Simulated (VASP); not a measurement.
Set up this calculation in VASP 6.6.1, as the native input.

```yaml
Task: single point
Functional: PBE
Potentials_or_basis: VASP PAW PBE potentials, release 64 (Mo_sv, Se, S)
Cutoff: 400 eV
k_mesh: 12 × 12 × 1
Occupations: gaussian, width 0.02 eV
Spin: no spin polarisation
Dipole_correction: yes
Further_INCAR_settings: ALGO = Normal; EDIFF = 1e-06; NBANDS = 20; NELMDL = -8
```

The structure of MoSeS lies in POSCAR:

```
MoSeS
1.0
    3.2525112027      0.0000000000      0.0000000000
   -1.6262556014      2.8167573276      0.0000000000
    0.0000000000      0.0000000000     30.2130629885
Mo Se S
1 1 1
Direct
    0.0000000000      0.0000000000      0.4399986693
    0.3333333333      0.6666666667      0.3836200690
    0.3333333333      0.6666666667      0.4905595349
```

These files were run (other wordings do the same):

INCAR

```
PREC     = Accurate       # precision mode
ENCUT    = 400            # plane-wave cutoff, eV
EDIFF    = 1E-6           # SCF threshold, eV
ISMEAR   = 0              # smearing method
SIGMA    = 0.02           # smearing width, eV
LREAL    = False          # projectors in reciprocal space
LASPH    = True           # aspherical terms in the spheres
NELM     = 120            # most SCF steps
ALGO     = Normal         # electronic algorithm
ISIF     = 2              # what is computed and relaxed
LWAVE    = False          # write WAVECAR
LCHARG   = False          # write CHGCAR
LDIPOL   = True         
IDIPOL   = 3            
DIPOL    = 0.5 0.5 0.438
GGA      = PE             # functional
NBANDS   = 20             # bands
GGA_COMPAT= False        
NELMDL   = -8
```

KPOINTS

```
regular mesh
0
Gamma
  12 12 1
```

Potentials or basis: VASP PAW PBE potentials, release 64 (Mo_sv, Se, S).

The run is started by

```console
$ cat potpaw_PBE.64/Mo_sv/POTCAR potpaw_PBE.64/Se/POTCAR potpaw_PBE.64/S/POTCAR > POTCAR
$ mpirun -np 1 vasp_std > vasp.out
```

It gave:

```json
{"Largest force": "0.042 eV/Å", "Band gap on the k mesh": "1.55 eV (least direct gap 1.56 eV)"}
```

Wall time 2.9 min on 1 thread of Intel(R) Xeon(R) Processor (Emerald Rapids) (shared host), peak memory 0.34 GiB.
